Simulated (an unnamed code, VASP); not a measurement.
**Mn in VASP and in the unnamed code**

```
Mn
1.0
     2.25095    0.00000    0.00000
     0.00000    2.25095    0.00000
     0.00000    0.00000    2.25095
Mn
1
Direct
  0.00000 0.00000 0.00000
```

Alike in both runs: task relaxation of cell and atoms; functional PBEsol; k mesh 24 × 24 × 24; occupations gaussian, width 0.1 eV; no spin polarisation.

|  | VASP | unnamed code |
| --- | --- | --- |
| version | VASP 6.6.1 | unnamed code |
| potentials or method | VASP PAW PBE potentials, release 64 (Mn_pv) | scalar-relativistic, plane waves, PAW |
| plane-wave cutoff (eV) | 600 | 420 |
| valence electrons in the cell | 13 | 15 |

|  | VASP | unnamed code | unnamed code less VASP |
| --- | --- | --- | --- |
| gap on the k mesh at the Fermi level, each at its own relaxed structure (eV) | none | none | - |
| relaxed volume (Å³/atom) | 11.43 | 11.42 | -0.010 |
| relaxed length of the cell vector where the two differ most in proportion (Å) | 2.253 | 2.252 | -0.0006 |

VASP's potentials were made for PBE, not for PBEsol. A gap of «none» marks a metal or a gap that the smearing closes. VASP's potentials hold 13 valence electrons a cell and the unnamed code's 15, so a difference there can come from the potentials and not from the codes.
